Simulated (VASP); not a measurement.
**Si16HC16 (a cell with a defect): single point with PBE**

Si16HC16 (a cell with a defect):

```
CELL_PARAMETERS angstrom
-4.37971 4.37971 -4.37971
4.37971 4.37971 4.37971
4.37971 -4.37971 -4.37971
ATOMIC_POSITIONS crystal
Si 0.99583 0.99804 0.74840
Si 0.00231 0.24932 0.50220
Si 0.00736 0.50422 0.25719
Si 0.00116 0.74935 0.00104
Si 0.24851 0.99803 0.49571
Si 0.25234 0.24936 0.24789
Si 0.24714 0.50062 0.99969
Si 0.25386 0.75195 0.75372
Si 0.50246 0.99449 0.25235
Si 0.47916 0.24926 0.97902
Si 0.49981 0.50063 0.74703
Si 0.50115 0.74935 0.50105
Si 0.75248 0.99448 0.00232
Si 0.74800 0.24935 0.75219
Si 0.75732 0.50421 0.50723
Si 0.75121 0.74669 0.25108
C 0.00292 0.99969 0.00037
C 0.99778 0.24934 0.75268
C 0.00592 0.50181 0.50580
C 0.00069 0.74674 0.24853
C 0.24315 0.99685 0.74303
C 0.25280 0.24933 0.49766
C 0.25256 0.49900 0.25002
C 0.25128 0.75196 0.00318
C 0.50050 0.99970 0.50277
C 0.51428 0.24933 0.24583
C 0.49562 0.50174 0.99550
C 0.50329 0.75193 0.75114
C 0.75343 0.99684 0.25330
C 0.74600 0.24933 0.01413
C 0.75014 0.49899 0.75241
C 0.74863 0.74671 0.50055
H 0.66659 0.24965 0.16655
```

* Program: VASP 6.6.1
* Task: single point
* Functional: PBE
* Potentials or basis: VASP PAW PBE potentials, release 64 (Si, C, H)
* Cutoff: 520 eV
* k mesh: 1 × 1 × 1
* Occupations: fermi-dirac, width 0.01 eV
* Spin: no spin polarisation

| Property | Result |
| --- | --- |
| Largest force | 0.025 eV/Å |

Forces on the atoms (eV/Å):
```
Si  -0.002  0.002 -0.001
Si  -0.003  0.002  0.002
Si  -0.001  0.000  0.004
Si  -0.004  0.002 -0.002
Si   0.004  0.002  0.000
Si   0.001 -0.002 -0.004
Si  -0.002  0.002 -0.002
Si   0.001 -0.002  0.001
Si  -0.004 -0.003  0.002
Si  -0.001  0.004 -0.025
Si  -0.003 -0.004 -0.002
Si  -0.004  0.002 -0.002
Si  -0.001 -0.001  0.003
Si   0.001  0.001 -0.007
Si   0.002  0.003  0.004
Si   0.001 -0.002 -0.001
C    0.003 -0.007  0.009
C   -0.011  0.007 -0.008
C    0.001  0.000  0.013
C    0.005  0.002  0.004
C    0.000 -0.001 -0.008
C    0.008 -0.009 -0.006
C    0.009  0.000  0.010
C   -0.004 -0.003  0.005
C   -0.006 -0.002  0.008
C    0.007 -0.005 -0.012
C    0.000  0.000 -0.011
C    0.002 -0.006  0.005
C    0.003 -0.001  0.009
C   -0.007  0.007 -0.008
C    0.002  0.007  0.009
C    0.003  0.010  0.004
H    0.001 -0.007  0.007
```

Levels at points of the mesh, in eV from the Fermi level:
| k point | band 60 | band 61 | band 62 | band 63 | band 64 | band 65 | band 66 | band 67 | band 68 | band 69 |
| --- | --- | --- | --- | --- | --- | --- | --- | --- | --- | --- |
| (0.00, 0.00, 0.00) | -1.44 | -1.42 | -0.38 | -0.34 | -0.31 | 0.91 | 0.97 | 1.06 | 2.61 | 3.91 |

It took 82 s on 1 thread of Intel Xeon 8481C, on a shared host, peak memory 0.39 GiB.

Caveat: the k points lie up to 1.01 Å⁻¹ apart, too coarse for converged energies, forces and pressures; the cell carries a net charge on a neutralising background, which shifts energy and pressure; the cell is charged against a uniform background, so pressure and absolute levels hang on convention.
